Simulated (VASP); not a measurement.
Here is a VASP 6.6.1 calculation.

Contents of INCAR:

```
SYSTEM = MgSi32C32
ALGO = Normal
EDIFF = 1E-6
ENCUT = 520
GGA = PS
GGA_COMPAT = .False.
ISIF = 2
ISMEAR = -1
LASPH = .True.
LCHARG = .False.
LREAL = Auto
LWAVE = .False.
NBANDS = 167
NELECT = 256.0
NELM = 120
PREC = Accurate
SIGMA = 0.05
```

The input KPOINTS:

```
k-points
0
Gamma
  1 1 1
  0 0 0
```

File POSCAR:

```
MgSi32C32
1.0
    8.7137060000      0.0000000000      0.0000000000
    0.0000000000      8.7137060000      0.0000000000
    0.0000000000      0.0000000000      8.7137060000
Si C Mg
32 32 1
Direct
    0.9999950000      0.9998520000      0.0003410000
    0.9997940000      0.9996430000      0.4989590000
    0.0000840000      0.4997630000      0.0028960000
    0.9998370000      0.4995930000      0.4965540000
    0.4999150000      0.9999300000      0.0028960000
    0.4997340000      0.9996970000      0.4965540000
    0.5002730000      0.5001480000      0.0195610000
    0.4995260000      0.4993960000      0.4800950000
    0.2489790000      0.2488370000      0.0005460000
    0.2465770000      0.2464390000      0.4963670000
    0.2469460000      0.7527620000      0.0026870000
    0.2489780000      0.7506140000      0.4987660000
    0.7529110000      0.2467950000      0.0026990000
    0.7507590000      0.2488330000      0.4987640000
    0.7511720000      0.7510270000      0.0009580000
    0.7528940000      0.7527560000      0.4967400000
    0.2491620000      0.9996490000      0.2495850000
    0.2467670000      0.9996970000      0.7495220000
    0.2467640000      0.4995890000      0.2496330000
    0.2302920000      0.4993960000      0.7492980000
    0.7505560000      0.9998390000      0.2497850000
    0.7531070000      0.9999310000      0.7497010000
    0.7531070000      0.4997630000      0.2498770000
    0.7697620000      0.5001490000      0.7500480000
    0.9997940000      0.2490130000      0.2495850000
    0.9998410000      0.2466210000      0.7495220000
    0.9999920000      0.7504040000      0.2497830000
    0.0000800000      0.7529630000      0.7497010000
    0.4997390000      0.2466160000      0.2496380000
    0.4995210000      0.2301300000      0.7492960000
    0.4999030000      0.7529620000      0.2498710000
    0.5002740000      0.7695980000      0.7500460000
    0.1249960000      0.1248490000      0.1250550000
    0.1244780000      0.1243310000      0.6246260000
    0.1247590000      0.6252300000      0.1254170000
    0.1213590000      0.6271120000      0.6226160000
    0.6253820000      0.1246000000      0.1254270000
    0.6272560000      0.1212130000      0.6226180000
    0.6276860000      0.6275420000      0.1288540000
    0.6287470000      0.6286100000      0.6214240000
    0.3729420000      0.3727970000      0.1285870000
    0.3708990000      0.3707640000      0.6206800000
    0.3750170000      0.8754930000      0.1254280000
    0.3729400000      0.8786460000      0.6227270000
    0.8756500000      0.3748680000      0.1254400000
    0.8787950000      0.3727980000      0.6227260000
    0.8755110000      0.8753550000      0.1252940000
    0.8756360000      0.8754900000      0.6248070000
    0.3748340000      0.1243310000      0.3742690000
    0.3728350000      0.1212150000      0.8770410000
    0.3728290000      0.6271060000      0.3711580000
    0.3716170000      0.6286270000      0.8785410000
    0.8752680000      0.1248400000      0.3747850000
    0.8756370000      0.1246050000      0.8751660000
    0.8756250000      0.6252300000      0.3745500000
    0.8790590000      0.6275370000      0.8774710000
    0.1244730000      0.3746940000      0.3742670000
    0.1213690000      0.3726930000      0.8770330000
    0.1249920000      0.8751160000      0.3747830000
    0.1247580000      0.8754840000      0.8751580000
    0.6272490000      0.3726900000      0.3711630000
    0.6287950000      0.3714610000      0.8785700000
    0.6253690000      0.8754780000      0.3745490000
    0.6276760000      0.8789020000      0.8774680000
    0.5000380000      0.4998030000      0.7498760000
```

Potentials or basis: VASP PAW PBE potentials, release 64 (Si, C, Mg).

Command:

```console
$ cat potpaw_PBE.64/Si/POTCAR potpaw_PBE.64/C/POTCAR potpaw_PBE.64/Mg/POTCAR > POTCAR
$ mpirun -np 1 vasp_gam > vasp.out
```

Question: Estimate the largest force.

Answer: 0.215 eV/Å.

Forces in eV/Å, atoms in the order of the input:
```
Si   0.037  0.035  0.046
Si   0.044  0.044  0.036
Si   0.029  0.047  0.042
Si   0.038  0.058  0.021
Si   0.047  0.029  0.042
Si   0.059  0.036  0.021
Si   0.009  0.006  0.017
Si   0.050  0.048  0.009
Si   0.023  0.023  0.051
Si  -0.015 -0.015 -0.013
Si   0.020  0.069  0.068
Si   0.021  0.051  0.023
Si   0.071  0.019  0.068
Si   0.052  0.022  0.023
Si   0.043  0.043  0.042
Si   0.069  0.069  0.023
Si   0.032  0.042  0.042
Si   0.019  0.037  0.061
Si   0.019  0.061  0.038
Si   0.008  0.048  0.052
Si   0.046  0.036  0.036
Si   0.047  0.030  0.049
Si   0.047  0.048  0.029
Si   0.016  0.006  0.011
Si   0.044  0.032  0.043
Si   0.038  0.020  0.061
Si   0.036  0.046  0.036
Si   0.029  0.047  0.048
Si   0.060  0.020  0.037
Si   0.050  0.005  0.053
Si   0.049  0.047  0.030
Si   0.010  0.013  0.011
C   -0.054 -0.057 -0.017
C   -0.035 -0.035  0.000
C   -0.054 -0.079 -0.015
C   -0.048 -0.075  0.017
C   -0.080 -0.053 -0.016
C   -0.078 -0.046  0.015
C   -0.106 -0.105 -0.021
C   -0.071 -0.074  0.034
C    0.019  0.016 -0.029
C    0.123  0.121  0.128
C   -0.022 -0.037 -0.032
C    0.014 -0.028  0.024
C   -0.038 -0.020 -0.034
C   -0.030  0.015  0.023
C   -0.023 -0.020 -0.016
C   -0.042 -0.044 -0.013
C   -0.013 -0.041 -0.046
C    0.010 -0.046 -0.088
C    0.012 -0.080 -0.048
C    0.039 -0.075 -0.075
C   -0.024 -0.054 -0.059
C   -0.026 -0.048 -0.089
C   -0.022 -0.080 -0.059
C   -0.019 -0.108 -0.113
C   -0.041 -0.012 -0.045
C   -0.045  0.011 -0.087
C   -0.055 -0.023 -0.060
C   -0.055 -0.019 -0.084
C   -0.079  0.010 -0.049
C   -0.071  0.035 -0.074
C   -0.080 -0.022 -0.060
C   -0.108 -0.018 -0.115
Mg  -0.044 -0.031 -0.052
```

Caveat: the k points lie up to 0.72 Å⁻¹ apart; the cell carries a net charge on a neutralising background, which shifts energy and pressure; the PAW data sets were made with another functional, which shifts forces and pressure a little.

The PBEsol single point behind this (65 atoms in its input) took 4.4 min on one MPI rank of Intel Xeon (Emerald Rapids). The host was shared, so the time is rough.
